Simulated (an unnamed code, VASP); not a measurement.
## One calculation of C, two programs

```
CELL_PARAMETERS angstrom
-2.46555 2.46555 2.39267
2.46555 -2.46555 2.39267
2.46555 2.46555 -2.39267
ATOMIC_POSITIONS crystal
C 0.32546 0.00000 0.00000
C 0.67454 0.67454 0.67454
C 0.00000 0.32546 0.00000
C 0.00000 0.00000 0.32546
C 0.00000 0.67454 0.00000
C 0.32546 0.32546 0.32546
C 0.67454 0.00000 0.00000
C 0.00000 0.00000 0.67454
```

Change from the starting cell: strain +0.015 along x and y, -0.015 along z, atoms carried along.

Alike in both runs: task single point; functional r2SCAN; k mesh 8 × 8 × 8; occupations gaussian, width 0.05 eV; no spin polarisation.

```csv
,VASP,unnamed code
version,VASP 6.6.1,unnamed code
potentials or method,"VASP PAW PBE potentials, release 64 (C)","scalar-relativistic, plane waves, PAW"
plane-wave cutoff (eV),520,500
valence electrons in the cell,32,32
```

```csv
,VASP,unnamed code,unnamed code less VASP
gap on the k mesh at the Fermi level (eV),2.81,2.82,+0.014
least direct gap on the mesh (eV),3.80,3.82,+0.025
pressure (GPa),-3.6,-4.4,-0.83
"traceless stress, the component that is largest in VASP (GPa)",11.48,11.35,-0.139
rms of the force components (eV/Å),0.345,0.338,-0.0064
```

VASP's potentials were made for PBE, not for r2SCAN. Atom by atom the forces differ by 0.025 eV/Å (rms over components). The functional is the same, so the differences come from potentials, cutoffs and numerics.

Time and hardware:

|  | VASP | unnamed code |
| --- | --- | --- |
| wall time | not given | 4.7 s |
| run on | 1 core | 2 threads |
| processor | Intel Xeon Platinum 8488C (Sapphire Rapids) | Arm Neoverse V2 |
| launch command | `mpirun -np 1 vasp_std > vasp.out` | `dft run input.yaml --threads 2 --pin off --max-ram 5120MiB --backend cpu --events-out ev --progress --plain --runs-dir out` |

Each run was timed once on a host shared with other jobs, which can slow it. A run may also have computed things that aren't shown. The unnamed code was a development build.
